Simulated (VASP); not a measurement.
CaO:

```
Ca O
1.0
     0.00000    2.40356    2.40356
     2.40356    0.00000    2.40356
     2.40356    2.40356    0.00000
Ca O
1 1
Direct
  0.00000 0.00000 0.00000
  0.50000 0.50000 0.50000
```

Base run:

- Program: VASP 6.6.1
- Functional: PBE-based global hybrid with 35 % exact exchange
- Potentials or basis: VASP PAW PBE potentials, release 64 (Ca_sv, O)
- Cutoff: 520 eV
- k mesh: 6 × 6 × 6
- Occupations: fermi-dirac, width 0.05 eV
- Spin: no spin polarisation

Its results: band gap on the k mesh 7.05 eV (least direct gap 7.49 eV); pressure -1.0 GPa.

Question: The run is repeated on the same cell with these changes: functional from PBE-based global hybrid with 35 % exact exchange to PBE-based global hybrid with 25 % exact exchange; share of exact exchange from 0.35 to 0.25. What comes out?

Answer: Band gap on the k mesh 6.05 eV (least direct gap 6.48 eV); pressure -0.1 GPa.

Caveats: the PAW data sets were made with another functional, which shifts forces and pressure a little.

A k mesh can miss the band edges.

Time and hardware: of two timed runs behind this (inputs of 2 atoms), the shorter took 22 min of wall time and the longer 23 min, on one MPI rank of Intel Xeon Platinum 8488C (Sapphire Rapids). Launch command: `mpirun -np 1 vasp_std > vasp.out`. The hosts were shared with other jobs, which can slow a run.
